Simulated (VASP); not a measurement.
# Zn (P6_3/mmc) in VASP: notebook

The runs below take Zn through relaxation of cell and atoms, with PBE.

Everything below comes from runs of VASP 6.6.1. Logs are shortened: lines on timing, memory, paths and dates and some standing lists are left out, and cuts for length are marked.

### 1 The cell of the first run

Symmetry: P6_3/mmc, No. 194, hexagonal system. Conventional cell: a = 5.503 Å, b = 5.503 Å, c = 4.394 Å, α = 90.00°, β = 90.00°, γ = 120.00°. Zn (site symmetry mm2) has 8 Zn at 2.72 to 2.77 Å within 3.6 Å.

### 2 Relaxation of cell and atoms, PBE (atoms taken out)

File INCAR:

```
SYSTEM = Zn
ALGO = Fast ; EDIFF = 1E-6
EDIFFG = -0.0325 ; ENCUT = 600
GGA = PE ; IBRION = 2
ISIF = 3 ; ISMEAR = 0
LASPH = .TRUE. ; LCHARG = .FALSE.
LREAL = .FALSE. ; LWAVE = .FALSE.
NELM = 100 ; NSW = 90
PREC = Accurate ; SIGMA = 0.1
```

File KPOINTS:

```
k-points
0
G
  6 6 4
  0 0 0
```

File POSCAR:

```
Zn
1.0
    5.5029727302      0.0000000000      0.0000000000
   -2.7514863651      4.7657141807      0.0000000000
    0.0000000000      0.0000000000      4.3944631190
Zn
6
Direct
    0.6646885032      0.8323442516      0.2500000000
    0.1676557484      0.3353114968      0.2500000000
    0.8323442516      0.1676557484      0.7500000000
    0.3353114968      0.1676557484      0.7500000000
    0.8323442516      0.6646885032      0.7500000000
    0.1676557484      0.8323442516      0.2500000000
```

Potentials or basis: VASP PAW PBE potentials, release 64 (Zn).

Launch:

```bash
$ cat potpaw_PBE.64/Zn/POTCAR > POTCAR
$ mpirun -np 1 vasp_std > vasp.out
```

OUTCAR:

```text
SYSTEM = Zn
   EDIFF = 1E-6
   EDIFFG = -0.0325
   ENCUT = 600
   GGA = PE
   IBRION = 2
   ISIF = 3
   ISMEAR = 0
   LASPH = .TRUE.
   LREAL = .FALSE.
   NELM = 100
   NSW = 90
   PREC = Accurate

 ion  position               nearest neighbor table
   1  0.665  0.832  0.250-   5 2.72   5 2.72   3 2.72   3 2.72   6 2.74   2 2.74   6 2.77   2 2.77

   2  0.168  0.335  0.250-   3 2.72   4 2.72   3 2.72   4 2.72   1 2.74   6 2.74   6 2.77   1 2.77

   3  0.832  0.168  0.750-   2 2.72   2 2.72   1 2.72   1 2.72   4 2.74   5 2.74   4 2.77   5 2.77

   4  0.335  0.168  0.750-   2 2.72   2 2.72   6 2.72   6 2.72   3 2.74   5 2.74   3 2.77   5 2.77

   5  0.832  0.665  0.750-   1 2.72   6 2.72   1 2.72   6 2.72   4 2.74   3 2.74   4 2.77   3 2.77

   6  0.168  0.832  0.250-   5 2.72   5 2.72   4 2.72   4 2.72   1 2.74   2 2.74   1 2.77   2 2.77

  LATTYP: Found a hexagonal cell.
 ALAT       =     5.5029727302
 C/A-ratio  =     0.7985616747

  Lattice vectors:

 A1 = (   5.5029727302,   0.0000000000,   0.0000000000)
 A2 = (  -2.7514863651,   4.7657141807,   0.0000000000)
 A3 = (   0.0000000000,   0.0000000000,   4.3944631190)

Analysis of symmetry for initial positions (statically):
=====================================================================
 Subroutine PRICEL returns:
 Original cell was already a primitive cell.

 Routine SETGRP: Setting up the symmetry group for a
 hexagonal supercell.

 Subroutine GETGRP returns: Found 24 space group operations
 (whereof 12 operations were pure point group operations)
 out of a pool of 24 trial point group operations.

The static configuration has the point symmetry D_3d.
 The point group associated with its full space group is D_6h.

Analysis of symmetry for dynamics (positions and initial velocities):
=====================================================================
 Subroutine PRICEL returns:
 Original cell was already a primitive cell.

 Routine SETGRP: Setting up the symmetry group for a
 hexagonal supercell.

 Subroutine GETGRP returns: Found 24 space group operations
 (whereof 12 operations were pure point group operations)
 out of a pool of 24 trial point group operations.

The dynamic configuration has the point symmetry D_3d.
 The point group associated with its full space group is D_6h.

 Subroutine INISYM returns: Found 24 space group operations
 (whereof 12 operations are pure point group operations),
 and found     1 'primitive' translations

----------------------------------------------------------------------------------------

                                     Primitive cell

  volume of cell :     115.2474

  direct lattice vectors                    reciprocal lattice vectors
     5.502972730  0.000000000  0.000000000     0.181719963  0.104916069  0.000000000
    -2.751486365  4.765714181  0.000000000     0.000000000  0.209832139  0.000000000
     0.000000000  0.000000000  4.394463119     0.000000000  0.000000000  0.227559084

  length of vectors
     5.502972730  5.502972730  4.394463119     0.209832139  0.209832139  0.227559084

  position of ions in fractional coordinates (direct lattice)
     0.664688503  0.832344252  0.250000000
     0.167655748  0.335311497  0.250000000
     0.832344252  0.167655748  0.750000000
     0.335311497  0.167655748  0.750000000
     0.832344252  0.664688503  0.750000000
     0.167655748  0.832344252  0.250000000

  ion indices of the primitive-cell ions
   primitive index   ion index
                 1           1
                 2           2
                 3           3
                 4           4
                 5           5
                 6           6

----------------------------------------------------------------------------------------

 KPOINTS: k-points

Automatic generation of k-mesh.
 Grid dimensions read from file:
 generate k-points for:    6    6    4

 Generating k-lattice:

  Cartesian coordinates                     Fractional coordinates (reciprocal lattice)
     0.030286660  0.017486012  0.000000000     0.166666667  0.000000000  0.000000000
     0.000000000  0.034972023  0.000000000     0.000000000  0.166666667  0.000000000
     0.000000000  0.000000000  0.056889771     0.000000000  0.000000000  0.250000000

  Length of vectors
     0.034972023  0.034972023  0.056889771

  Shift w.r.t. Gamma in fractional coordinates (k-lattice)
     0.000000000  0.000000000  0.000000000

 Subroutine IBZKPT returns following result:
 ===========================================

 Found     21 irreducible k-points:

 Following reciprocal coordinates:
            Coordinates               Weight
  0.000000  0.000000  0.000000      1.000000
  0.166667 -0.000000  0.000000      6.000000
  0.333333  0.000000  0.000000      6.000000
  0.500000 -0.000000  0.000000      3.000000
  0.166667  0.166667  0.000000      6.000000
  0.333333  0.166667  0.000000     12.000000
[... 13 lines left out ...]
  0.333333  0.166667  0.500000     12.000000
  0.333333  0.333333  0.500000      2.000000
   k-points           NKPTS =     21   k-points in BZ     NKDIM =     21   number of bands    NBANDS=     43
   number of dos      NEDOS =    301   number of ions     NIONS =      6
   total plane-waves  NPLWV =  82944
   dimension x,y,z NGX =    48 NGY =   48 NGZ =   36
   dimension x,y,z NGXF=    96 NGYF=   96 NGZF=   72
   ions per type =               6
   NGX,Y,Z   is equivalent  to a cutoff of  14.50, 14.50, 13.62 a.u.
   NGXF,Y,Z  is equivalent  to a cutoff of  29.00, 29.00, 27.24 a.u.
 SYSTEM =  Zn
   PREC   = accura    normal or accurate (medium, high low for compatibility)
   ISTART =      0    job   : 0-new  1-cont  2-samecut
   ICHARG =      2    charge: 1-file 2-atom 10-const
   ISPIN  =      1    spin polarized calculation?
   LNONCOLLINEAR =      F non collinear calculations
   LSORBIT =      F    spin-orbit coupling
   LASPH  =      T    aspherical Exc in radial PAW
   ENCUT  =  600.0 eV  44.10 Ry    6.64 a.u.  10.99 10.99  8.78*2*pi/ulx,y,z
   NELM   =    100;   NELMIN=  2; NELMDL= -5     # of ELM steps
   EDIFF  = 0.1E-05   stopping-criterion for ELM
   LREAL  =      F    real-space projection
   EDIFFG = -.3E-01   stopping-criterion for IOM
   NSW    =     90    number of steps for IOM
   IBRION =      2    ionic relax: 0-MD 1-quasi-New 2-CG
   NFREE  =      1    steps in history (QN), initial steepest desc. (CG)
   ISIF   =      3    stress and relaxation
   ISYM   =      2    0-nonsym 1-usesym 2-fastsym
   POTIM  = 0.5000    time-step for ionic-motion
   TEBEG  =    0.0;   TEEND  =   0.0 temperature during run
   PSTRESS=    0.0 pullay stress
   NELECT =      72.0000    total number of electrons
   NUPDOWN=      -1.0000    fix difference up-down
   EMIN   =  10.00;   EMAX   =-10.00  energy-range for DOS
   EFERMI =   0.00;   METHOD = LEGACY
   ISMEAR =     0;   SIGMA  =   0.10  broadening in eV -4-tet -1-fermi 0-gaus
   EFERMI_NEDOS =   21; number of points for ismear=-14 and -15
   IALGO  =     68    algorithm
   IMIX   =      4    mixing-type and parameters
     AMIX     =   0.40;   BMIX     =  1.00
     AMIX_MAG =   1.60;   BMIX_MAG =  1.00
  volume/ion in A,a.u.               =      19.21       129.62
  Fermi-wavevector in a.u.,A,eV,Ry     =   1.399508  2.644686 26.648665  1.958622
  Thomas-Fermi vector in A             =   2.522560
   LORBIT       =      0    0 simple, 1 ext, 2 COOP (PROOUT), +10 PAW based schemes
   GGA     = PE    functional components
   LHFCALC =     F    Hartree Fock is set to
   AEXX    =    0.0000 exact exchange contribution
   IVDW    =     0    specifies the selected vdW correction
   LEPSILON=     F    determine dielectric tensor
   LRPA    =     F    only Hartree local field effects (RPA)
 conjugate gradient relaxation of ions
 non-spin polarized calculation
 RMM-DIIS sequential band-by-band and
 Gauss-broadening in eV      SIGMA  =   0.10
  energy-cutoff  :      600.00
  volume of cell :      115.25
 maximum number of plane-waves:      3864
 NGX is ok and might be reduce to    48
   NGX = 21   NGY = 21   NGZ = 17

--------------------------------------- Ionic step        1  -------------------------------------------

 number of electron      71.9999988 magnetization

 Free energy of the ion-electron system (eV)
  ---------------------------------------------------
  ext. energy  EPLUGINS =         0.00000000
  ---------------------------------------------------
  free energy    TOTEN  =        -5.65757675 eV

  energy without entropy =       -5.64156558  energy(sigma->0) =       -5.64957117

------------------------ aborting loop because EDIFF is reached ----------------------------------------

  FORCE on cell =-STRESS in cart. coord.  units (eV):
  Direction    XX          YY          ZZ          XY          YZ          ZX
  --------------------------------------------------------------------------------------
  -------------------------------------------------------------------------------------
  Total       -2.6952097     -2.6952097     -2.8735915      0.0000000      0.0000000     -0.0000000
  in kB      -37.4689888    -37.4689888    -39.9488645      0.0000000      0.0000000     -0.0000000
  external PRESSURE =     -38.2956140 kB  Pullay stress =       0.0000000 kB
[... 101 lines left out ...]
  FREE ENERGIE OF THE ION-ELECTRON SYSTEM (eV)
  ---------------------------------------------------
  free  energy   TOTEN  =        -5.8404391422 eV

  energy  without entropy=       -5.8248595039  energy(sigma->0) =       -5.83264932

[... ionic steps 4 to 7 ...]

--------------------------------------- Ionic step        8  -------------------------------------------

 number of electron      72.0000045 magnetization

------------------------ aborting loop because EDIFF is reached ----------------------------------------

  FORCE on cell =-STRESS in cart. coord.  units (eV):
  Direction    XX          YY          ZZ          XY          YZ          ZX
  --------------------------------------------------------------------------------------
  -------------------------------------------------------------------------------------
  Total        0.0402317      0.0402317     -0.4538814      0.0000000      0.0000000     -0.0000000
  in kB        0.6104855      0.6104855     -6.8873001      0.0000000      0.0000000     -0.0000000
  external PRESSURE =      -1.8887763 kB  Pullay stress =       0.0000000 kB
[... 65 lines left out ...]
  energy  without entropy=       -5.8627666606  energy(sigma->0) =       -5.87094006

--------------------------------------- Ionic step       10  -------------------------------------------

 number of electron      71.9999996 magnetization

 Free energy of the ion-electron system (eV)
  ---------------------------------------------------
  ext. energy  EPLUGINS =         0.00000000
  ---------------------------------------------------
  free energy    TOTEN  =        -5.87980753 eV

  energy without entropy =       -5.86366800  energy(sigma->0) =       -5.87173776

 E-fermi :   1.8707     XC(G=0): -10.7095

 val. band max:        1.8310018899   @ k =   0.1667  -0.0000   0.2500
 cond. band min:       1.8711853190   @ k =   0.3333   0.1667   0.2500
 fundamental gap:      0.0401834292
 Fermi energy:         1.8706759668

 k-point     1 :       0.0000    0.0000    0.0000
  band No.  band energies     occupation
      1      -7.4641      2.00000
      2      -6.0876      2.00000
      3      -6.0778      2.00000
      4      -6.0553      2.00000
      5      -6.0025      2.00000
      6      -6.0025      2.00000
[... 988 lines left out ...]
  FREE ENERGIE OF THE ION-ELECTRON SYSTEM (eV)
  ---------------------------------------------------
  free  energy   TOTEN  =        -5.8798075277 eV

  energy  without entropy=       -5.8636679954  energy(sigma->0) =       -5.87173776

 reached required accuracy - stopping structural energy minimisation
```

It took 27 min on 1 thread of Intel Xeon 8259CL, shared host; peak memory 0.33 GiB.

Results:

- Free energy: -5.8798 eV
- Relaxed volume: 17.50 Å³/atom
- Relaxed cell: a = 5.409 Å, b = 5.409 Å, c = 4.144 Å, α = 90.00°, β = 90.00°, γ = 120.00°
- Space group after relaxing (to 0.1 Å): P6_3/mmc (No. 194)
- Energy gained by relaxing: 37.0 meV/atom
- Ionic steps: 10
- Pressure after relaxing: 0.2 GPa
- Largest force after relaxing: 0.012 eV/Å
- Band gap on the k mesh: zero (bands 36 and 37 overlap by 3.27 eV)

Forces on the atoms (eV/Å):
```
Zn  -0.011 -0.006  0.000
Zn   0.000  0.012  0.000
Zn  -0.011  0.006  0.000
Zn   0.011  0.006  0.000
Zn   0.000 -0.012  0.000
Zn   0.011 -0.006  0.000
```

Step by step:
```
step  energy change (eV)  largest force (eV/Å)  pressure (GPa)  volume (Å³)
   1              0.0000                0.4422           -3.83       115.25
   2             -0.1697                0.3279           -1.34       107.76
   3             -0.1829                0.1665            2.35       101.90
   4             -0.1935                0.2476            0.66       104.40
   5             -0.2115                0.0810            0.14       104.95
   6             -0.2150                0.0258            0.23       105.31
   7             -0.2149                0.0375            0.06       105.35
   8             -0.2189                0.0218           -0.19       105.59
   9             -0.2215                0.0109           -0.39       105.96
  10             -0.2222                0.0124            0.22       104.98
```

Final structure:
```xyz
6
Lattice="5.4087 0.0000 0.0000 -2.7044 4.6841 0.0000 0.0000 0.0000 4.1435" Properties=species:S:1:pos:R:3 pbc="T T T"
Zn    1.2915    3.8684    1.0359
Zn    0.0000    1.6314    1.0359
Zn    3.9959    0.8157    3.1076
Zn    1.4128    0.8157    3.1076
Zn    2.7044    3.0527    3.1076
Zn   -1.2915    3.8684    1.0359
```

Caveat: the cell differs from its parent crystal (atoms taken out).

### 3 Relaxation of cell and atoms, PBE (atoms taken out)

File INCAR:

```
SYSTEM = Zn
ALGO = Fast ; EDIFF = 1E-6
EDIFFG = -0.025 ; ENCUT = 600
GGA = PE ; IBRION = 2
ISIF = 3 ; ISMEAR = 0
LASPH = .True. ; LCHARG = .False.
LREAL = .False. ; LWAVE = .False.
NELM = 100 ; NSW = 90
PREC = Accurate ; SIGMA = 0.1
```

File KPOINTS:

```
k-points
0
Gamma
  6 6 8
  0 0 0
```

File POSCAR:

```
Zn
1.0
    5.3886724160      0.0000000000      0.0000000000
   -2.6943362080      4.6667272049      0.0000000000
    0.0000000000      0.0000000000      4.1704534998
Zn
6
Direct
    0.6519848304      0.8259924152      0.2500000000
    0.1740075848      0.3480151696      0.2500000000
    0.8259924152      0.1740075848      0.7500000000
    0.3480151696      0.1740075848      0.7500000000
    0.8259924152      0.6519848304      0.7500000000
    0.1740075848      0.8259924152      0.2500000000
```

Potentials or basis: VASP PAW PBE potentials, release 64 (Zn).

Launch:

```bash
$ cat potpaw_PBE.64/Zn/POTCAR > POTCAR
$ mpirun -np 1 vasp_std > vasp.out
```

It took 23 min on 1 thread of Intel Xeon 8259CL, shared host; peak memory 0.36 GiB.

The run converged. Its results:

```yaml
Free_energy: -5.8766 eV
Relaxed_volume: 17.65 Å³/atom
Relaxed_cell: a = 5.349 Å, b = 5.349 Å, c = 4.273 Å, α = 90.00°, β = 90.00°, γ = 120.00°
Space_group_after_relaxing_to_0.1_Å: P6_3/mmc (No. 194)
Energy_gained_by_relaxing: 2.6 meV/atom
Ionic_steps: 6
Pressure_after_relaxing: 0.1 GPa
Largest_force_after_relaxing: 0.021 eV/Å
Band_gap_on_the_k_mesh: zero (bands 36 and 37 overlap by 2.90 eV)
```

Forces in eV/Å, atoms in the order of the input:
```
Zn  -0.018 -0.011  0.000
Zn   0.000  0.021  0.000
Zn  -0.018  0.011  0.000
Zn   0.018  0.011  0.000
Zn   0.000 -0.021  0.000
Zn   0.018 -0.011  0.000
```

Stress tensor (GPa, compression positive):
```
0.00 0.00 0.00
0.00 0.00 0.00
0.00 0.00 0.15
```

Step by step:
```
step  energy change (eV)  largest force (eV/Å)  pressure (GPa)  volume (Å³)
   1              0.0000                0.1058            0.48       104.88
   2             -0.0072                0.0660            0.15       105.67
   3             -0.0114                0.0035           -0.46       106.94
   4             -0.0147                0.0094           -0.23       106.37
   5             -0.0154                0.0268            0.10       105.72
   6             -0.0156                0.0211            0.05       105.89
```

Final structure:
```
Zn
1.0
     5.34901    0.00000    0.00000
    -2.67451    4.63238    0.00000
     0.00000    0.00000    4.27327
Zn
6
Direct
  0.65606 0.82803 0.25000
  0.17197 0.34394 0.25000
  0.82803 0.17197 0.75000
  0.34394 0.17197 0.75000
  0.82803 0.65606 0.75000
  0.17197 0.82803 0.25000
```

Levels at points of the mesh, in eV from the Fermi level:
```tsv
k point	band 32	band 33	band 34	band 35	band 36	band 37	band 38	band 39	band 40	band 41
(0.00, 0.00, 0.00)	-2.22	-1.73	-1.73	-1.38	-1.38	-1.38	-1.04	1.83	5.14	5.14
(0.50, 0.00, 0.00)	-6.61	-3.39	-3.23	0.65	1.52	1.80	2.33	2.92	3.58	3.86
(0.00, 0.00, 0.50)	-6.54	-0.83	-0.83	-0.15	-0.15	-0.15	-0.15	1.11	1.11	1.11
(0.50, 0.00, 0.50)	-5.21	-4.56	-4.56	-1.32	-1.32	-0.75	-0.75	5.41	5.41	6.43
```

Caveat: the cell differs from its parent crystal (atoms taken out).
